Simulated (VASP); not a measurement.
Runs of VASP 6.6.1 on GaN (zincblende type). The structure is that of space group F-43m (No. 216), or close to it. The cells are those of the table. 

```tsv
cell	gap on the mesh (eV)	pressure (GPa)
a = 3.150 Å, angles 60.0°, 2 atoms	(a)	1.1
a = 2.715 Å, angles 60.0°, 2 atoms	3.34	(b)
a = 3.019 Å, angles 60.0°, 2 atoms	2.80	35.6
a = 2.581 Å, angles 60.0°, 2 atoms	3.37	434.4
a = 3.086 Å, angles 60.0°, 2 atoms	2.37	15.6
```

Alike in all rows: task single point; level LDA; potentials or basis VASP PAW LDA potentials, release 64 (Ga_d, N); no spin polarisation; k mesh 17 × 17 × 17; cutoff (eV) 600; smearing fermi-dirac 0.05 eV.

Question: Fill in the values left out.

Answer: (a) 1.97; (b) 237.8.

Caveats: an odd mesh through Γ misses points on the zone boundary, where band edges can lie; the cell stands under pressure (at least some runs).

A k mesh can miss the band edges, and the runs leave out spin-orbit coupling on Ga.

Run times: 5 timed runs behind this (LDA single point; inputs of 2 atoms) needed 26 s to 2.5 min of wall time each (median 31 s), on one MPI rank of Intel Xeon 8481C. Launch command: `mpirun -np 1 vasp_std > vasp.out`. The hosts were shared with other jobs.
